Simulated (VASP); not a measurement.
# RbBr (Pm-3m) in VASP: elastic constants with PBEsol

Aim: the elastic constants of RbBr with PBEsol.

Program: VASP 6.6.1. These are calculated values, not measurements. Logs are shortened: lines on timing, memory, paths and dates and some standing lists are left out, and cuts for length are marked.

**1. The cell of the first run**

Symmetry: Pm-3m, No. 221, cubic system. The conventional cell has a = 4.070 Å, b = 4.070 Å, c = 4.070 Å, α = 90.00°, β = 90.00°, γ = 90.00°. Within 4.6 Å of Rb (site symmetry m-3m) lie 8 Br at 3.52 Å and 6 Rb at 4.07 Å. Br (site symmetry m-3m) has 8 Rb at 3.52 Å and 6 Br at 4.07 Å within 4.6 Å.

**2. Elastic constants, PBEsol**

The input, INCAR:

```
SYSTEM = RbBr
ALGO = Normal ; EDIFF = 1E-8
ENCUT = 600 ; GGA = PS
IBRION = 6 ; ISIF = 3
ISMEAR = 0 ; LASPH = .True.
LCHARG = .False. ; LREAL = .False.
LWAVE = .False. ; NELM = 60
NFREE = 2 ; NSW = 1
POTIM = 0.015 ; PREC = Accurate
SIGMA = 0.01
```

The input, KPOINTS:

```
k-points
0
Gamma
  6 6 6
  0 0 0
```

The input, POSCAR:

```
RbBr
1.0
    4.0700875059      0.0000000000      0.0000000000
    0.0000000000      4.0700875059      0.0000000000
    0.0000000000      0.0000000000      4.0700875059
Rb Br
1 1
Direct
    0.0000000000      0.0000000000      0.0000000000
    0.5000000000      0.5000000000      0.5000000000
```

Potentials or basis: VASP PAW PBE potentials, release 64 (Rb_sv, Br).

Launch:

```sh
$ cat potpaw_PBE.64/Rb_sv/POTCAR potpaw_PBE.64/Br/POTCAR > POTCAR
$ mpirun -np 1 vasp_std > vasp.out
```

OUTCAR:

```text
SYSTEM = RbBr
   EDIFF = 1E-8
   ENCUT = 600
   GGA = PS
   IBRION = 6
   ISIF = 3
   ISMEAR = 0
   LASPH = .True.
   LREAL = .False.
   NELM = 60
   NFREE = 2
   NSW = 1
   POTIM = 0.015
   PREC = Accurate

 ion  position               nearest neighbor table
   1  0.000  0.000  0.000-   2 3.52   2 3.52   2 3.52   2 3.52   2 3.52   2 3.52   2 3.52   2 3.52

   2  0.500  0.500  0.500-   1 3.52   1 3.52   1 3.52   1 3.52   1 3.52   1 3.52   1 3.52   1 3.52

  LATTYP: Found a simple cubic cell.
 ALAT       =     4.0700875059

  Lattice vectors:

 A1 = (   4.0700875059,   0.0000000000,   0.0000000000)
 A2 = (   0.0000000000,   4.0700875059,   0.0000000000)
 A3 = (   0.0000000000,   0.0000000000,   4.0700875059)

Analysis of symmetry for initial positions (statically):
=====================================================================
 Subroutine PRICEL returns:
 Original cell was already a primitive cell.

 Routine SETGRP: Setting up the symmetry group for a
 simple cubic supercell.

 Subroutine GETGRP returns: Found 48 space group operations
 (whereof 48 operations were pure point group operations)
 out of a pool of 48 trial point group operations.

The static configuration has the point symmetry O_h .

Analysis of symmetry for dynamics (positions and initial velocities):
=====================================================================
 Subroutine PRICEL returns:
 Original cell was already a primitive cell.

 Routine SETGRP: Setting up the symmetry group for a
 simple cubic supercell.

 Subroutine GETGRP returns: Found 48 space group operations
 (whereof 48 operations were pure point group operations)
 out of a pool of 48 trial point group operations.

The dynamic configuration has the point symmetry O_h .

 Subroutine INISYM returns: Found 48 space group operations
 (whereof 48 operations are pure point group operations),
[... 689 lines left out ...]
      3      -9.6193      2.00000
      4      -9.5193      2.00000
      5      -9.4986      2.00000
      6      -1.3927      2.00000
      7      -1.0440      2.00000
      8      -0.7516      2.00000
      9       4.6654      0.00000
     10       5.4304      0.00000
     11       5.8870      0.00000
     12       8.7220      0.00000

 [... further k-points ...]

------------------------ aborting loop because EDIFF is reached ----------------------------------------

  FORCE on cell =-STRESS in cart. coord.  units (eV):
  Direction    XX          YY          ZZ          XY          YZ          ZX
  --------------------------------------------------------------------------------------
  -------------------------------------------------------------------------------------
  Total        0.0374366      0.0377822      0.0377822      0.0000000      0.0000000      0.0000000
  in kB        0.8896025      0.8978147      0.8978147      0.0000000      0.0000000      0.0000000
  external PRESSURE =       0.8950773 kB  Pullay stress =       0.0000000 kB
[... 17 lines left out ...]
  FREE ENERGIE OF THE ION-ELECTRON SYSTEM (eV)
  ---------------------------------------------------
  free  energy   TOTEN  =        -6.3009164881 eV

  energy  without entropy=       -6.3009164881  energy(sigma->0) =       -6.30091649

 INTERNAL STRAIN TENSORS FROM STRAINED CELLS
 ============================================

 INTERNAL STRAIN TENSOR FOR ION    1 for displacements in x,y,z  (eV/Angst):
          X           Y           Z          XY          YZ          ZX
  --------------------------------------------------------------------------------
  x     0.00000     0.00000     0.00000     0.00000     0.00000     0.00000
  y     0.00000     0.00000     0.00000     0.00000     0.00000     0.00000
  z     0.00000     0.00000     0.00000     0.00000     0.00000     0.00000

 INTERNAL STRAIN TENSORS FROM DISPLACED ATOMS
 ============================================

 INTERNAL STRAIN TENSOR FOR ION    1 for displacements in x,y,z  (eV/Angst):
          X           Y           Z          XY          YZ          ZX
  --------------------------------------------------------------------------------
  x     0.00000     0.00000     0.00000     0.00000     0.00000     0.00000
  y     0.00000     0.00000     0.00000     0.00000     0.00000     0.00000
  z     0.00000     0.00000     0.00000     0.00000     0.00000     0.00000

 INTERNAL STRAIN TENSOR FOR ION    2 for displacements in x,y,z  (eV/Angst):
          X           Y           Z          XY          YZ          ZX
  --------------------------------------------------------------------------------
  x     0.00000     0.00000     0.00000     0.00000     0.00000     0.00000
  y     0.00000     0.00000     0.00000     0.00000     0.00000     0.00000
  z     0.00000     0.00000     0.00000     0.00000     0.00000     0.00000

 Eigenvectors and eigenvalues of the dynamical matrix
 ----------------------------------------------------

   1 f  =    2.273647 THz    14.285746 2PiTHz   75.840706 cm-1     9.403045 meV
             X         Y         Z           dx          dy          dz
      0.000000  0.000000  0.000000    -0.000000    0.695931   -0.000000
      2.035044  2.035044  2.035044     0.000000   -0.718109   -0.000000
[... 21 lines left out ...]
   6 f/i=    0.002600 THz     0.016333 2PiTHz    0.086710 cm-1     0.010751 meV
             X         Y         Z           dx          dy          dz
      0.000000  0.000000  0.000000     0.478327    0.481993   -0.233593
      2.035044  2.035044  2.035044     0.463555    0.467108   -0.226379

--------------------------------------------------------------------------------------------------------

 ELASTIC MODULI CONTR FROM IONIC RELAXATION (kBar)
 Direction    XX          YY          ZZ          XY          YZ          ZX
 --------------------------------------------------------------------------------
 XX           0.0000      0.0000      0.0000      0.0000      0.0000      0.0000
 YY           0.0000      0.0000      0.0000      0.0000      0.0000      0.0000
 ZZ           0.0000      0.0000      0.0000      0.0000      0.0000      0.0000
 XY           0.0000      0.0000      0.0000      0.0000      0.0000      0.0000
 YZ           0.0000      0.0000      0.0000      0.0000      0.0000      0.0000
 ZX           0.0000      0.0000      0.0000      0.0000      0.0000      0.0000
 --------------------------------------------------------------------------------

 TOTAL ELASTIC MODULI (kBar)
 Direction    XX          YY          ZZ          XY          YZ          ZX
 --------------------------------------------------------------------------------
 XX         376.9079     72.4212     72.4212     -0.0000     -0.0000      0.0000
 YY          72.4212    376.9079     72.4212     -0.0000     -0.0000     -0.0000
 ZZ          72.4212     72.4212    376.9079     -0.0000      0.0000      0.0000
 XY          -0.0000     -0.0000     -0.0000     75.2811      0.0000      0.0000
 YZ          -0.0000     -0.0000      0.0000      0.0000     75.2811      0.0000
 ZX           0.0000     -0.0000      0.0000      0.0000      0.0000     75.2811
 --------------------------------------------------------------------------------
```

stdout:

```text
POSCAR found type information on POSCAR RbBr
 POSCAR found :  2 types and       2 ions
 scaLAPACK will be used
 -----------------------------------------------------------------------------
|                                                                             |
|                                                                             |
|     You enforced a specific xc type in the INCAR file but a different       |
|     I HOPE YOU KNOW WHAT YOU ARE DOING!                                     |
|                                                                             |
[... 33 lines left out ...]
 Finite differences progress:
 bond charge predicted
 Finite differences progress:
 bond charge predicted
 Finite differences progress:
 bond charge predicted
 Finite differences progress:
 bond charge predicted
 Finite differences progress:
 bond charge predicted
 Finite differences progress:
```

Wall time 6.7 min (1 thread of AMD EPYC 9R45 (Zen 5), shared host); peak memory 0.28 GiB.

What came out:

```yaml
Elastic_constants_C11_C12_C44: 38, 7, 8 GPa
Voigt_bulk_modulus: 17 GPa
Highest_phonon_frequency_at_Γ_LO-TO_splitting_left_out: 76 cm⁻¹
```

Phonon frequencies in cm⁻¹ (negative: imaginary):
| q point | frequencies |
| --- | --- |
| (0.000, 0.000, 0.000) | 0 0 0 76 76 76 |

Elastic tensor in Voigt notation (GPa, in the Cartesian axes of the cell as first typed):
```
38  7  7  0  0  0
 7 38  7  0  0  0
 7  7 38  0  0  0
 0  0  0  8  0  0
 0  0  0  0  8  0
 0  0  0  0  0  8
```

Clamped-ion elastic tensor (GPa):
```
38  7  7  0  0  0
 7 38  7  0  0  0
 7  7 38  0  0  0
 0  0  0  8  0  0
 0  0  0  0  8  0
 0  0  0  0  0  8
```

On the elastic constants: the cell is under a pressure of 0.09 GPa, the mean of the first three numbers on the first "in kB" line of OUTCAR. That line isn't among those quoted here. VASP's IBRION = 6 tables leave the pressure out of the nine constants of the upper-left block (C11, C12, …, C33). This is a convention, and it matters only for a stressed cell: the moduli and the test of stability need the slopes of stress against strain, which include it. So 0.09 GPa was added to those nine, and the others, such as C44, are unchanged. The table in the OUTCAR excerpt is as VASP printed it.

Caveat: the PAW data sets were made with another functional, which shifts forces and pressure a little.
